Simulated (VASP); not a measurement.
A run of VASP 6.6.1 is set up as follows.

INCAR

```
PREC = Accurate ; ENCUT = 750
EDIFF = 1E-6 ; ISMEAR = -1
SIGMA = 0.05 ; LREAL = False
LASPH = True ; NELM = 120
ALGO = Normal ; ISIF = 2
LWAVE = False ; LCHARG = True
GGA = PS ; LELF = True
LVHAR = True ; NBANDS = 13
GGA_COMPAT = False
```

The input KPOINTS:

```
Automatic mesh
0
Gamma
  8 8 8
```

The input POSCAR:

```
Li2S
1.0
    0.0000000000      2.7864326862      2.7864326862
    2.7864326862      0.0000000000      2.7864326862
    2.7864326862      2.7864326862      0.0000000000
S Li
1 2
Direct
    0.0000000000      0.0000000000      0.0000000000
    0.7500000000      0.7500000000      0.7500000000
    0.2500000000      0.2500000000      0.2500000000
```

Potentials or basis: VASP PAW PBE potentials, release 64 (S, Li_sv).

Command:

```sh
$ cat potpaw_PBE.64/S/POTCAR potpaw_PBE.64/Li_sv/POTCAR > POTCAR
$ mpirun -np 1 vasp_std > vasp.out
```

Q: Predict the band gap on the k mesh.

A: 3.17 eV, indirect (least direct gap 4.44 eV).

Q: Estimate the pressure.

A: 2.0 GPa.

Caveat: the PAW data sets were made with another functional, which shifts forces and pressure a little. A k mesh can miss the band edges.

The PBEsol single point behind this (3 atoms in its input) took 13 s on one MPI rank of Intel Xeon 6975P-C (Granite Rapids). The host was shared, so the time is rough.
